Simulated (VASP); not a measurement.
# Zr2Te3O in VASP: further runs

Runs on Zr2Te3O. Level: PBE. Tasks: single point.

Everything below comes from runs of VASP 6.6.1. Logs are shortened: lines on timing, memory, paths and dates and some standing lists are left out, and cuts for length are marked.

### 1 The cell of the first run

The structure is orthorhombic, space group Cmmm (No. 65). The conventional cell has a = 6.050 Å, b = 6.140 Å, c = 9.608 Å, α = 90.00°, β = 90.00°, γ = 90.00°. Within 2.5 Å of Zr (site symmetry mm2) lie 1 O at 1.88 Å. Within 3.9 Å of Te (site symmetry mmm) lie 2 Zr at 2.92 Å and 4 Te at 3.03 to 3.07 Å. Te (site symmetry mmm) has 4 O at 3.03 to 3.07 Å and 8 Zr at 3.56 to 3.60 Å within 4.0 Å. Te (site symmetry mmm) has 4 Te at 3.03 to 3.07 Å within 4.0 Å. O (site symmetry mmm) has 2 Zr at 1.88 Å within 2.5 Å.

The cell was generated, and may not be a known phase.

### 2 Single point, PBE

File INCAR:

```
  PREC = Accurate
  ENCUT = 600
  EDIFF = 1E-6
  ISMEAR = 0
  SIGMA = 0.15
  LREAL = False
  LASPH = True
  NELM = 120
  ALGO = Normal
  ISIF = 2
  LWAVE = False
  LCHARG = False
  GGA = PE
  NBANDS = 33
  GGA_COMPAT = False
```

File KPOINTS:

```
regular mesh
0
Gamma
  3 3 1
```

File POSCAR:

```
Zr2Te3O
1.0
    3.0252312437     -3.0701205073      0.0000000000
    3.0252312437      3.0701205073      0.0000000000
    0.0000000000      0.0000000000      9.6078286196
Zr Te O
2 3 1
Direct
    0.0000000000      0.0000000000      0.6956874317
    0.0000000000      0.0000000000      0.3043125683
    0.0000000000      0.0000000000      0.0000000000
    0.5000000000      0.5000000000      0.5000000000
    0.5000000000      0.5000000000      0.0000000000
    0.0000000000      0.0000000000      0.5000000000
```

Potentials or basis: VASP PAW PBE potentials, release 64 (Zr_sv, Te, O).

The run is started by

```console
cat potpaw_PBE.64/Zr_sv/POTCAR potpaw_PBE.64/Te/POTCAR potpaw_PBE.64/O/POTCAR > POTCAR
mpirun -np 1 vasp_std > vasp.out
```

OUTCAR:

```text
PREC = Accurate
   ENCUT = 600
   EDIFF = 1E-6
   ISMEAR = 0
   LREAL = False
   LASPH = True
   NELM = 120
   ISIF = 2
   GGA = PE

 ion  position               nearest neighbor table
   1  0.000  0.000  0.696-   6 1.88   3 2.92   4 3.56   4 3.56   4 3.60   4 3.60   2 3.76
   2  0.000  0.000  0.304-   6 1.88   3 2.92   4 3.56   4 3.56   4 3.60   4 3.60   1 3.76
   3  0.000  0.000  0.000-   1 2.92   2 2.92   5 3.03   5 3.03   5 3.07   5 3.07
   4  0.500  0.500  0.500-   1 3.56   2 3.56   1 3.56   2 3.56   1 3.60   2 3.60   1 3.60   2 3.60

   5  0.500  0.500  0.000-   3 3.03   3 3.03   3 3.07   3 3.07
   6  0.000  0.000  0.500-   1 1.88   2 1.88

  LATTYP: Found a base centered orthorhombic cell.
 ALAT       =     6.0504624874
 B/A-ratio  =     1.0148382917
 C/A-ratio  =     1.5879494567

  Lattice vectors:

 A1 = (   3.0252312437,  -3.0701205073,   0.0000000000)
 A2 = (   3.0252312437,   3.0701205073,   0.0000000000)
 A3 = (   0.0000000000,   0.0000000000,   9.6078286196)

Analysis of symmetry for initial positions (statically):
=====================================================================
 Subroutine PRICEL returns:
 Original cell was already a primitive cell.

 Routine SETGRP: Setting up the symmetry group for a
 base centered orthorhombic supercell.

 Subroutine GETGRP returns: Found  8 space group operations
 (whereof  8 operations were pure point group operations)
 out of a pool of  8 trial point group operations.

The static configuration has the point symmetry D_2h.

Analysis of symmetry for dynamics (positions and initial velocities):
=====================================================================
 Subroutine PRICEL returns:
 Original cell was already a primitive cell.

 Routine SETGRP: Setting up the symmetry group for a
 base centered orthorhombic supercell.

 Subroutine GETGRP returns: Found  8 space group operations
 (whereof  8 operations were pure point group operations)
 out of a pool of  8 trial point group operations.

The dynamic configuration has the point symmetry D_2h.

 Subroutine INISYM returns: Found  8 space group operations
 (whereof  8 operations are pure point group operations),
 and found     1 'primitive' translations

----------------------------------------------------------------------------------------

                                     Primitive cell

  volume of cell :     178.4717

  direct lattice vectors                    reciprocal lattice vectors
     3.025231244 -3.070120507  0.000000000     0.165276622 -0.162860057  0.000000000
     3.025231244  3.070120507  0.000000000     0.165276622  0.162860057  0.000000000
     0.000000000  0.000000000  9.607828620     0.000000000  0.000000000  0.104081790

  length of vectors
     4.310181436  4.310181436  9.607828620     0.232033963  0.232033963  0.104081790

  position of ions in fractional coordinates (direct lattice)
     0.000000000  0.000000000  0.695687432
     0.000000000  0.000000000  0.304312568
     0.000000000  0.000000000  0.000000000
     0.500000000  0.500000000  0.500000000
     0.500000000  0.500000000  0.000000000
     0.000000000  0.000000000  0.500000000

  ion indices of the primitive-cell ions
   primitive index   ion index
                 1           1
                 2           2
                 3           3
                 4           4
                 5           5
                 6           6

----------------------------------------------------------------------------------------

 KPOINTS: regular mesh

Automatic generation of k-mesh.
 Grid dimensions read from file:
 generate k-points for:    3    3    1

 Generating k-lattice:

  Cartesian coordinates                     Fractional coordinates (reciprocal lattice)
     0.055092207 -0.054286686  0.000000000     0.333333333  0.000000000  0.000000000
     0.055092207  0.054286686  0.000000000     0.000000000  0.333333333  0.000000000
     0.000000000  0.000000000  0.104081790     0.000000000  0.000000000  1.000000000

  Length of vectors
     0.077344654  0.077344654  0.104081790

  Shift w.r.t. Gamma in fractional coordinates (k-lattice)
     0.000000000  0.000000000  0.000000000

 Subroutine IBZKPT returns following result:
 ===========================================

 Found      4 irreducible k-points:

 Following reciprocal coordinates:
            Coordinates               Weight
  0.000000  0.000000  0.000000      1.000000
  0.333333 -0.000000  0.000000      4.000000
  0.333333  0.333333  0.000000      2.000000
 -0.333333  0.333333  0.000000      2.000000
   k-points           NKPTS =      4   k-points in BZ     NKDIM =      4   number of bands    NBANDS=     33
   number of dos      NEDOS =    301   number of ions     NIONS =      6
   total plane-waves  NPLWV = 103680
   dimension x,y,z NGX =    36 NGY =   36 NGZ =   80
   dimension x,y,z NGXF=    72 NGYF=   72 NGZF=  160
   ions per type =               2   3   1
   NGX,Y,Z   is equivalent  to a cutoff of  13.89, 13.89, 13.84 a.u.
   NGXF,Y,Z  is equivalent  to a cutoff of  27.77, 27.77, 27.69 a.u.
 SYSTEM =  unknown system
   PREC   = accura    normal or accurate (medium, high low for compatibility)
   ISTART =      0    job   : 0-new  1-cont  2-samecut
   ICHARG =      2    charge: 1-file 2-atom 10-const
   ISPIN  =      1    spin polarized calculation?
   LNONCOLLINEAR =      F non collinear calculations
   LSORBIT =      F    spin-orbit coupling
   LASPH  =      T    aspherical Exc in radial PAW
   ENCUT  =  600.0 eV  44.10 Ry    6.64 a.u.   8.61  8.61 19.19*2*pi/ulx,y,z
   NELM   =    120;   NELMIN=  2; NELMDL= -5     # of ELM steps
   EDIFF  = 0.1E-05   stopping-criterion for ELM
   LREAL  =      F    real-space projection
   EDIFFG = 0.1E-04   stopping-criterion for IOM
   NSW    =      0    number of steps for IOM
   IBRION =     -1    ionic relax: 0-MD 1-quasi-New 2-CG
   NFREE  =      0    steps in history (QN), initial steepest desc. (CG)
   ISIF   =      2    stress and relaxation
   ISYM   =      2    0-nonsym 1-usesym 2-fastsym
   POTIM  = 0.5000    time-step for ionic-motion
   TEBEG  =    0.0;   TEEND  =   0.0 temperature during run
   PSTRESS=    0.0 pullay stress
   NELECT =      48.0000    total number of electrons
   NUPDOWN=      -1.0000    fix difference up-down
   EMIN   =  10.00;   EMAX   =-10.00  energy-range for DOS
   EFERMI =   0.00;   METHOD = LEGACY
   ISMEAR =     0;   SIGMA  =   0.15  broadening in eV -4-tet -1-fermi 0-gaus
   EFERMI_NEDOS =   21; number of points for ismear=-14 and -15
   IALGO  =     38    algorithm
   IMIX   =      4    mixing-type and parameters
     AMIX     =   0.40;   BMIX     =  1.00
     AMIX_MAG =   1.60;   BMIX_MAG =  1.00
  volume/ion in A,a.u.               =      29.75       200.73
  Fermi-wavevector in a.u.,A,eV,Ry     =   1.056734  1.996937 15.193433  1.116686
  Thomas-Fermi vector in A             =   2.191980
   LORBIT       =      0    0 simple, 1 ext, 2 COOP (PROOUT), +10 PAW based schemes
   GGA     = PE    functional components
   LHFCALC =     F    Hartree Fock is set to
   AEXX    =    0.0000 exact exchange contribution
   IVDW    =     0    specifies the selected vdW correction
   LEPSILON=     F    determine dielectric tensor
   LRPA    =     F    only Hartree local field effects (RPA)
 non-spin polarized calculation
 Gauss-broadening in eV      SIGMA  =   0.15
  energy-cutoff  :      600.00
  volume of cell :      178.47
 maximum number of plane-waves:      5956
 NGX is ok and might be reduce to    36

 number of electron      48.0000002 magnetization

 Free energy of the ion-electron system (eV)
  ---------------------------------------------------
  ext. energy  EPLUGINS =         0.00000000
  ---------------------------------------------------
  free energy    TOTEN  =       -32.14481932 eV

  energy without entropy =      -32.09075983  energy(sigma->0) =      -32.11778958

 E-fermi :   5.8609     XC(G=0):  -9.2163

 val. band max:        5.7718074872   @ k =   0.0000   0.0000   0.0000
 cond. band min:       6.0680018236   @ k =   0.3333   0.3333   0.0000
 fundamental gap:      0.2961943364
 Fermi energy:         5.8609384500

 k-point     1 :       0.0000    0.0000    0.0000
  band No.  band energies     occupation
      1     -44.6726      2.00000
      2     -44.6653      2.00000
      3     -23.2125      2.00000
      4     -22.8333      2.00000
      5     -22.6452      2.00000
      6     -22.6393      2.00000
[... 25 lines left out ...]
     32       8.3537      0.00000
     33       8.4484      0.00000

 k-point     2 :       0.3333   -0.0000    0.0000
  band No.  band energies     occupation
      1     -44.6721      2.00000
      2     -44.6648      2.00000
      3     -23.2105      2.00000
      4     -22.8322      2.00000
      5     -22.6572      2.00000
      6     -22.6455      2.00000
[... 25 lines left out ...]
     32       7.5734      0.00000
     33       8.1371      0.00000

 k-point     3 :       0.3333    0.3333    0.0000
  band No.  band energies     occupation
      1     -44.6716      2.00000
      2     -44.6644      2.00000
      3     -23.2086      2.00000
      4     -22.8311      2.00000
      5     -22.6583      2.00000
      6     -22.6522      2.00000
[... 25 lines left out ...]
     32       7.9763      0.00000
     33       8.5255      0.00000

 k-point     4 :      -0.3333    0.3333    0.0000
  band No.  band energies     occupation
      1     -44.6716      2.00000
      2     -44.6644      2.00000
      3     -23.2086      2.00000
      4     -22.8311      2.00000
      5     -22.6585      2.00000
      6     -22.6519      2.00000
[... 25 lines left out ...]
     32       8.0770      0.00000
     33       8.4912      0.00000

------------------------ aborting loop because EDIFF is reached ----------------------------------------

  FORCE on cell =-STRESS in cart. coord.  units (eV):
  Direction    XX          YY          ZZ          XY          YZ          ZX
  --------------------------------------------------------------------------------------
  -------------------------------------------------------------------------------------
  Total        0.7412706      0.1726589     -0.0942588     -0.0000000      0.0000000      0.0000000
  in kB        6.6545416      1.5499949     -0.8461807     -0.0000000      0.0000000      0.0000000
  external PRESSURE =       2.4527853 kB  Pullay stress =       0.0000000 kB

 VOLUME and BASIS-vectors are now :
 -----------------------------------------------------------------------------
  energy-cutoff  :      600.00
  volume of cell :      178.47
      direct lattice vectors                 reciprocal lattice vectors
     3.025231244 -3.070120507  0.000000000     0.165276622 -0.162860057  0.000000000
     3.025231244  3.070120507  0.000000000     0.165276622  0.162860057  0.000000000
     0.000000000  0.000000000  9.607828620     0.000000000  0.000000000  0.104081790

 POSITION                                       TOTAL-FORCE (eV/Angst)
 -----------------------------------------------------------------------------------
      0.00000      0.00000      6.68405         0.000000     -0.000000      0.100314
      0.00000      0.00000      2.92378         0.000000     -0.000000     -0.100314
      0.00000      0.00000      0.00000        -0.000000     -0.000000      0.000000
      3.02523      0.00000      4.80391        -0.000000     -0.000000      0.000000
      3.02523      0.00000      0.00000        -0.000000      0.000000      0.000000
      0.00000      0.00000      4.80391        -0.000000     -0.000000      0.000000
 -----------------------------------------------------------------------------------
    total drift:                               -0.000000     -0.000000      0.000000

  FREE ENERGIE OF THE ION-ELECTRON SYSTEM (eV)
  ---------------------------------------------------
  free  energy   TOTEN  =       -32.1448193236 eV

  energy  without entropy=      -32.0907598285  energy(sigma->0) =      -32.11778958
```

It took 45 s on 1 thread of Intel Xeon 8481C, shared host; peak memory 0.32 GiB.

Results:

* Free energy: -32.1448 eV
* Pressure: 0.2 GPa
* Largest force: 0.100 eV/Å
* Band gap on the k mesh: zero (bands 24 and 25 overlap by 0.37 eV)

Forces on the atoms (eV/Å):
```
Zr   0.000  0.000  0.100
Zr   0.000  0.000 -0.100
Te   0.000  0.000  0.000
Te   0.000  0.000  0.000
Te   0.000  0.000  0.000
O    0.000  0.000  0.000
```

Caveat: the k points lie up to 0.65 Å⁻¹ apart; spin-orbit coupling is left out, which moves the levels of the heavy elements.

### 3 Single point, PBE

This run uses another cell than the first one, of 32.21 Å³/atom.

File INCAR:

```
PREC     = Accurate       # precision mode
ENCUT    = 600            # plane-wave cutoff, eV
EDIFF    = 1E-6           # SCF threshold, eV
ISMEAR   = 0              # smearing method
SIGMA    = 0.15           # smearing width, eV
LREAL    = False          # projectors in reciprocal space
LASPH    = True           # aspherical terms in the spheres
NELM     = 120            # most SCF steps
ALGO     = Normal         # electronic algorithm
ISIF     = 2              # what is computed and relaxed
LWAVE    = False          # write WAVECAR
LCHARG   = False          # write CHGCAR
GGA      = PE             # functional
NBANDS   = 33             # bands
GGA_COMPAT= False
```

File KPOINTS:

```
Automatic mesh
0
Gamma
  3 3 2
```

File POSCAR:

```
Zr2Te3O
1.0
    4.7160640572      0.0000000000      0.0000000000
    0.0000000000      4.7160640572      0.0000000000
    0.0000000000      0.0000000000      8.6893515580
Zr Te O
2 3 1
Direct
    0.0000000000      0.0000000000      0.3123292277
    0.0000000000      0.0000000000      0.6876707723
    0.0000000000      0.5000000000      0.5000000000
    0.5000000000      0.0000000000      0.5000000000
    0.0000000000      0.0000000000      0.0000000000
    0.5000000000      0.5000000000      0.0000000000
```

Potentials or basis: VASP PAW PBE potentials, release 64 (Zr_sv, Te, O).

The run is started by

```console
cat potpaw_PBE.64/Zr_sv/POTCAR potpaw_PBE.64/Te/POTCAR potpaw_PBE.64/O/POTCAR > POTCAR
mpirun -np 1 vasp_std > vasp.out
```

OUTCAR:

```text
PREC = Accurate
   ENCUT = 600
   EDIFF = 1E-6
   ISMEAR = 0
   LREAL = False
   LASPH = True
   NELM = 120
   ISIF = 2
   GGA = PE

 ion  position               nearest neighbor table
   1  0.000  0.000  0.312-   5 2.71   4 2.87   3 2.87   3 2.87   4 2.87   2 3.26
   2  0.000  0.000  0.688-   5 2.71   4 2.87   3 2.87   3 2.87   4 2.87   1 3.26
   3  0.000  0.500  0.500-   1 2.87   2 2.87   1 2.87   2 2.87   4 3.33   4 3.33   4 3.33   4 3.33

   4  0.500  0.000  0.500-   1 2.87   2 2.87   1 2.87   2 2.87   3 3.33   3 3.33   3 3.33   3 3.33
[... 406 lines left out ...]
  -------------------------------------------------------------------------------------
  Total        0.5044544      0.5044544      0.1691549      0.0000000      0.0000000      0.0000000
  in kB        4.1820166      4.1820166      1.4023244      0.0000000      0.0000000      0.0000000
  external PRESSURE =       3.2554525 kB  Pullay stress =       0.0000000 kB

 VOLUME and BASIS-vectors are now :
 -----------------------------------------------------------------------------
  energy-cutoff  :      600.00
  volume of cell :      193.26
      direct lattice vectors                 reciprocal lattice vectors
     4.716064057  0.000000000  0.000000000     0.212041225  0.000000000  0.000000000
     0.000000000  4.716064057  0.000000000     0.000000000  0.212041225  0.000000000
     0.000000000  0.000000000  8.689351558     0.000000000  0.000000000  0.115083386

 POSITION                                       TOTAL-FORCE (eV/Angst)
 -----------------------------------------------------------------------------------
      0.00000      0.00000      2.71394         0.000000      0.000000     -0.003435
      0.00000      0.00000      5.97541        -0.000000      0.000000      0.003435
      0.00000      2.35803      4.34468         0.000000     -0.000000      0.000000
      2.35803      0.00000      4.34468         0.000000     -0.000000      0.000000
      0.00000      0.00000      0.00000         0.000000     -0.000000      0.000000
      2.35803      2.35803      0.00000         0.000000     -0.000000      0.000000
 -----------------------------------------------------------------------------------
    total drift:                                0.000000      0.000000     -0.000000

  FREE ENERGIE OF THE ION-ELECTRON SYSTEM (eV)
  ---------------------------------------------------
  free  energy   TOTEN  =       -29.4954895576 eV

  energy  without entropy=      -29.3703933911  energy(sigma->0) =      -29.43294147
```

OSZICAR:

```text
N       E                     dE             d eps       ncg     rms          rms(c)
DAV:   1     0.417389976094E+03    0.41739E+03   -0.23057E+04   396   0.141E+03
DAV:   2     0.366665376114E+01   -0.41372E+03   -0.39388E+03   482   0.333E+02
DAV:   3    -0.344428378992E+02   -0.38109E+02   -0.37326E+02   599   0.880E+01
[... 11 lines left out ...]
DAV:  15    -0.294955140702E+02   -0.58008E-04   -0.11478E-03   469   0.944E-02    0.758E-02
DAV:  16    -0.294955124800E+02    0.15902E-05   -0.34254E-05   525   0.238E-02    0.591E-02
DAV:  17    -0.294954911198E+02    0.21360E-04   -0.41053E-05   469   0.140E-02    0.200E-02
DAV:  18    -0.294954893387E+02    0.17811E-05   -0.11863E-05   424   0.846E-03    0.156E-03
DAV:  19    -0.294954895576E+02   -0.21894E-06   -0.17552E-07   234   0.221E-03
   1 F= -.29495490E+02 E0= -.29432941E+02  d E =-.125096E+00
```

stdout:

```text
POSCAR found type information on POSCAR ZrTeO
 POSCAR found :  3 types and       6 ions
 scaLAPACK will be used
 LDA part: xc-table for (Slater+PW92), standard interpolation
 POSCAR, INCAR and KPOINTS ok, starting setup
 FFT: planning ... GRIDC
 FFT: planning ... GRID_SOFT
 FFT: planning ... GRID
 WAVECAR not read
 entering main loop
```

Wall time 65 s (1 thread of Intel Xeon 8481C, shared host); peak memory 0.34 GiB.

Results:

- Free energy: -29.4955 eV
- Pressure: 0.3 GPa
- Largest force: 0.003 eV/Å
- Band gap on the k mesh: zero (bands 24 and 25 overlap by 0.14 eV)

Forces on the atoms (eV/Å):
```
Zr   0.000  0.000 -0.003
Zr   0.000  0.000  0.003
Te   0.000  0.000  0.000
Te   0.000  0.000  0.000
Te   0.000  0.000  0.000
O    0.000  0.000  0.000
```

Stress tensor (GPa, compression positive):
```
0.42 0.00 0.00
0.00 0.42 0.00
0.00 0.00 0.14
```

Caveat: the k points lie up to 0.44 Å⁻¹ apart; spin-orbit coupling is left out, which moves the levels of the heavy elements.

The gap in the log of VASP goes by the Fermi energy; the results here count the filled bands.